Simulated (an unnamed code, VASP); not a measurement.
**One calculation of Cu, two programs**

```
Cu
1.0
     4.15236    0.00000    0.00000
    -2.07618    3.59605    0.00000
     0.00000    0.00000    2.49281
Cu
3
Direct
  0.00000 0.00000 0.00000
  0.33333 0.66667 0.50000
  0.66667 0.33333 0.50000
```

Alike in both runs: task single point; functional LDA; k mesh 10 × 10 × 15; occupations fermi-dirac, width 0.1 eV; no spin polarisation.

|  | VASP | unnamed code |
| --- | --- | --- |
| version | VASP 6.6.1 | unnamed code |
| potentials or method | VASP PAW LDA potentials, release 64 (Cu), cutoff 520 eV | plane waves (420 eV) with PAW, scalar-relativistic |
| valence electrons in the cell | 33 | 57 |

|  | VASP | unnamed code | unnamed code less VASP |
| --- | --- | --- | --- |
| pressure (GPa) | -14.4 | -15.4 | -0.99 |
| traceless stress, the component that is largest in VASP (GPa) | 0.17 | 0.22 | +0.048 |

LDA's correlation is that of Perdew and Zunger in VASP and of Perdew and Wang (1992) in the unnamed code. VASP's potentials hold 33 valence electrons a cell and the unnamed code's 57, so a difference there can come from the potentials and not from the codes.

Cost of the runs:

|  | VASP | unnamed code |
| --- | --- | --- |
| wall time | not given | 2.7 s |
| run on | 1 core | 2 threads |
| processor | Intel Xeon 6975P-C (Granite Rapids) | Arm Neoverse V2 |
| launch command | `mpirun -np 1 vasp_std > vasp.out` | not recorded |

Each run was timed once on a shared host, so it is rough. A run may also have computed things that aren't shown. The unnamed code was a development build.
